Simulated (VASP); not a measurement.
A run of VASP 6.6.1 is set up as follows.

Contents of INCAR:

```
ALGO = Normal
EDIFF = 1E-7
ENCUT = 520
GGA = PE
ISIF = 2
ISMEAR = 0
LASPH = True
LCHARG = False
LREAL = False
LWAVE = False
NBANDS = 16
NELM = 100
PREC = Accurate
SIGMA = 0.15
```

File KPOINTS:

```
k-points
0
Gamma
  18 18 16
```

Contents of POSCAR:

```
WC
1.0
    2.9005014360      0.0000000000      0.0326306412
   -1.4502507180      2.5119079273     -0.0163153206
    0.0318262500      0.0000000000      2.8290000000
W C
1 1
Direct
    0.0000000000      0.0000000000      0.0000000000
    0.6666666667      0.3333333333      0.5000000000
```

Potentials or basis: VASP PAW PBE potentials, release 64 (W_sv, C).

The run is started by

```console
$ cat potpaw_PBE.64/W_sv/POTCAR potpaw_PBE.64/C/POTCAR > POTCAR
$ mpirun -np 1 vasp_std > vasp.out
```

Predict the pressure.

9.9 GPa.

Estimate the largest force.

0.016 eV/Å.

What does it give for the band gap on the k mesh?

Zero (bands 9 and 10 overlap by 1.22 eV).

Stress tensor (GPa, compression positive):
```
 9.64  0.00 -7.25
 0.00  9.46  0.00
-7.25  0.00 10.46
```

Caveat: the cell differs from its parent crystal (strain +0.0225 x Voigt [0, 0, 0, 0, 1, 0]); the cell stands under pressure; spin-orbit coupling is left out, which moves the levels of the heavy elements.

Time and hardware: the PBE single point behind this (2 atoms in its input) needed 10 min of wall time on one MPI rank of Intel Xeon 8259CL. The host was shared with other jobs.
